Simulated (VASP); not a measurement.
B15P16 (a cell with a defect): electric field gradients with HSE06

The system is B15P16 (a cell with a defect).

```
B P
1.0
    -4.54810    4.54810   -4.54810
     4.54810    4.54810    4.54810
     4.54810   -4.54810   -4.54810
B P
15 16
Cartesian
  -0.0009 -0.0052 0.0001
  4.5447 -2.2810 -2.2730
  4.5536 -0.0047 -0.0054
  4.5522 2.2762 2.2739
  2.2760 -2.2756 -4.5509
  2.2785 -0.0045 -2.2808
  2.2776 4.5503 2.2756
  0.0047 0.0016 -4.5472
  -0.0018 2.2743 -2.2810
  -0.0020 4.5503 -0.0058
  4.5531 2.2704 -2.2809
  -2.2724 2.2721 -4.5517
  -2.2762 4.5426 -2.2740
  2.2758 2.2733 -4.5519
  2.2719 4.5497 -2.2808
  3.4135 -3.4102 -3.4175
  3.4099 -1.1362 -1.1379
  3.4508 1.0969 1.1728
  3.4088 3.4067 3.4053
  1.1357 -1.1419 -3.4173
  1.1019 1.0985 -1.1768
  1.0959 3.4494 1.1766
  5.6842 1.1401 -1.1356
  -1.1384 1.1320 -3.4158
  -1.1336 3.4069 -1.1379
  3.4087 1.1398 -3.4126
  3.4524 3.4496 -1.1788
  -3.4054 3.4112 -3.4193
  1.1402 1.1370 -5.6900
  1.1416 3.4063 -3.4115
  1.1419 5.6809 -1.1362
```

| Item | Value |
| --- | --- |
| Program | VASP 6.6.1 |
| Task | electric field gradients |
| Functional | HSE06 |
| Potentials or basis | VASP PAW PBE potentials, release 64 (B, P) |
| Cutoff | 420 eV |
| k mesh | 1 × 1 × 1, shifted |
| Occupations | fermi-dirac, width 0.01 eV |
| Spin | collinear spin |
| Fixed moment | 3 μB |
| Dipole correction | no |
| Grid for exact exchange (PRECFOCK) | Fast |
| Further INCAR settings | ALGO = Normal; EDIFF = 1e-08; NBANDS = 88 |
| Share of exact exchange | 0.25 |
| Screening parameter | 0.2079 1/Å |

```
Pressure                                              : -2.5 GPa
Largest force                                         : 0.150 eV/Å
Net moment                                            : 3.00 μB per cell
Site moments                                          : B +0.01, +0.04 (each value once); P +0.03, +0.28 (each value once) μB
Largest electric field gradient by atom               : B +2.2, +2.3, -1.3, +2.1 (each value once); P +10.1, +10.2, +22.8, +10.3, +22.6, +23.1, +23.0, +10.4 (each value once) V/Å²
Valence electrons inside the program's atomic spheres : B 1.93, 1.94 (each value once); P 2.58, 2.54 (each value once)
```

Forces in eV/Å, atoms in the order of the input:
```
B   -0.017  0.007  0.008
B   -0.003 -0.003  0.002
B   -0.013 -0.003 -0.027
B    0.008  0.003  0.014
B   -0.007  0.015 -0.004
B    0.018  0.001  0.001
B    0.016  0.001  0.002
B    0.000 -0.001  0.022
B    0.003  0.038  0.020
B   -0.015 -0.003 -0.018
B    0.004 -0.022  0.002
B    0.019 -0.005  0.006
B   -0.019  0.004 -0.004
B   -0.021 -0.012  0.003
B   -0.017  0.001  0.014
P    0.017 -0.008  0.002
P   -0.003 -0.009  0.017
P    0.074 -0.078  0.073
P    0.020  0.009  0.014
P    0.023  0.008  0.014
P   -0.087 -0.085 -0.088
P   -0.050  0.075  0.048
P    0.003 -0.017 -0.023
P   -0.014  0.022 -0.022
P    0.005 -0.011  0.011
P    0.013 -0.014  0.003
P    0.060  0.059 -0.092
P   -0.020 -0.003  0.037
P    0.023  0.018  0.004
P   -0.006 -0.005 -0.018
P   -0.013  0.017 -0.023
```

Electric field gradients, principal values (V/Å²):
```csv
atom,least,middle,greatest (by size)
1 B,-0.815,-1.420,2.235
2 B,-0.841,-1.389,2.230
3 B,-0.765,-1.396,2.161
4 B,-0.856,-1.424,2.280
5 B,0.665,0.670,-1.334
6 B,-0.790,-1.408,2.198
7 B,-0.814,-1.390,2.205
8 B,-0.808,-1.404,2.211
9 B,-0.750,-1.395,2.145
10 B,-0.806,-1.398,2.204
11 B,-0.779,-1.405,2.183
12 B,0.638,0.702,-1.340
13 B,-0.793,-1.395,2.188
14 B,0.651,0.690,-1.340
15 B,-0.812,-1.391,2.203
16 P,-3.108,-6.980,10.088
17 P,-3.272,-6.977,10.248
18 P,-11.370,-11.457,22.828
19 P,-3.334,-7.009,10.343
20 P,-3.368,-6.965,10.333
21 P,-11.275,-11.341,22.617
22 P,-11.396,-11.716,23.112
23 P,-3.242,-7.061,10.303
24 P,-3.314,-6.852,10.166
25 P,-3.184,-6.903,10.087
26 P,-3.203,-7.043,10.246
27 P,-11.358,-11.620,22.977
28 P,-3.239,-7.077,10.316
29 P,-3.290,-6.912,10.203
30 P,-3.323,-6.940,10.263
31 P,-3.373,-7.076,10.449
```

Wall time 17 min on 1 thread of Oxide Virtual Turin-like Processor, on a shared host, peak memory 0.62 GiB.

Caveat: the k points lie up to 0.98 Å⁻¹ apart, too coarse for converged energies, forces and pressures; the moment is held away from its start; without QUAD_EFG the Cq values of the log hold for a quadrupole moment of 1 mb, not for the nuclei; the PAW data sets were made with another functional, which shifts forces and pressure a little; the total moment is fixed, so each spin has its own Fermi level and the state may be an excited one.
